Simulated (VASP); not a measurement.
BP: single point with r2SCAN

The system is BP.

```
CELL_PARAMETERS angstrom
0.00000 2.26000 2.26000
2.26000 0.00000 2.26000
2.26000 2.26000 0.00000
ATOMIC_POSITIONS crystal
B 0.00000 0.00000 0.00000
P 0.25000 0.25000 0.25000
```

```
Program                : VASP 6.6.1
Task                   : single point
Functional             : r2SCAN
Potentials or basis    : VASP PAW PBE potentials, release 64 (B, P)
Cutoff                 : 550 eV
k mesh                 : 8 × 8 × 8
Occupations            : gaussian, width 0.1 eV
Spin                   : no spin polarisation
Dipole correction      : no
Further INCAR settings : ALGO = Normal; EDIFF = 1e-06; NBANDS = 11
```

| Property | Result |
| --- | --- |
| Pressure | 1.4 GPa |
| Band gap on the k mesh | 1.46 eV (least direct gap 3.66 eV) |

Levels at points of the mesh, in eV from the valence-band top:
```tsv
k point	band 1	band 2	band 3	band 4	band 5	band 6	band 7	band 8	band 9
(0.00, 0.00, 0.00)	-16.37	0.00	0.00	0.00	3.66	3.66	3.66	8.20	12.50
(0.50, 0.00, 0.00)	-12.83	-9.59	-1.88	-1.88	4.21	5.04	5.04	10.96	15.56
(0.50, 0.50, 0.00)	-11.14	-9.19	-4.39	-4.39	1.52	1.90	13.18	13.18	16.55
```

Wall time 26 s on 1 thread of Intel Xeon 8481C, with other jobs on the host, peak memory 0.13 GiB.

Caveat: the PAW data sets were made with another functional, which shifts forces and pressure a little. A k mesh can miss the band edges.
